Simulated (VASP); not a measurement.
Wanted: the native input for a VASP 6.6.1 run.

| Item | Value |
| --- | --- |
| Task | single point |
| Functional | PBE |
| Potentials or basis | VASP PAW PBE potentials, release 64 (Sn_d, Co) |
| Cutoff | 520 eV |
| k mesh | 10 × 10 × 10 |
| Occupations | gaussian, width 0.1 eV |
| Spin | no spin polarisation |
| Dipole correction | no |
| Further INCAR settings | ALGO = Fast; EDIFF = 1e-06; NBANDS = 34 |

The structure of CoSn3 lies in POSCAR:

```
CoSn3
1.0
    0.0000000000      3.5491965900      3.5491965900
    3.5491965900      0.0000000000      3.5491965900
    3.5491965900      3.5491965900      0.0000000000
Sn Co
3 1
Direct
    0.2500000000      0.2500000000      0.2500000000
    0.7500000000      0.7500000000      0.7500000000
    0.5000000000      0.5000000000      0.5000000000
    0.0000000000      0.0000000000      0.0000000000
```

One way to write it, as run:

INCAR

```
PREC     = Accurate       # precision mode
ENCUT    = 520            # plane-wave cutoff, eV
EDIFF    = 1E-6           # SCF threshold, eV
ISMEAR   = 0              # smearing method
SIGMA    = 0.1            # smearing width, eV
LREAL    = False          # projectors in reciprocal space
LASPH    = True           # aspherical terms in the spheres
NELM     = 80             # most SCF steps
ALGO     = Fast           # electronic algorithm
ISIF     = 2              # what is computed and relaxed
LWAVE    = False          # write WAVECAR
LCHARG   = False          # write CHGCAR
GGA      = PE             # functional
NBANDS   = 34             # bands
```

KPOINTS

```
regular mesh
0
Gamma
  10 10 10
```

Potentials or basis: VASP PAW PBE potentials, release 64 (Sn_d, Co).

Run with:

```bash
$ cat potpaw_PBE.64/Sn_d/POTCAR potpaw_PBE.64/Co/POTCAR > POTCAR
$ mpirun -np 1 vasp_std > vasp.out
```

It gave:

- Pressure: -1.0 GPa
- Band gap on the k mesh: zero (an odd number of electrons rules out a gap without spin polarisation)

Caveat: spin-orbit coupling is left out, which moves the levels of the heavy elements; the run has no spin polarisation.

Run time: 3.8 min on 1 thread of AMD EPYC 7R43 64-Core Processor (Zen 3), with other jobs on the host, peak memory 0.27 GiB.
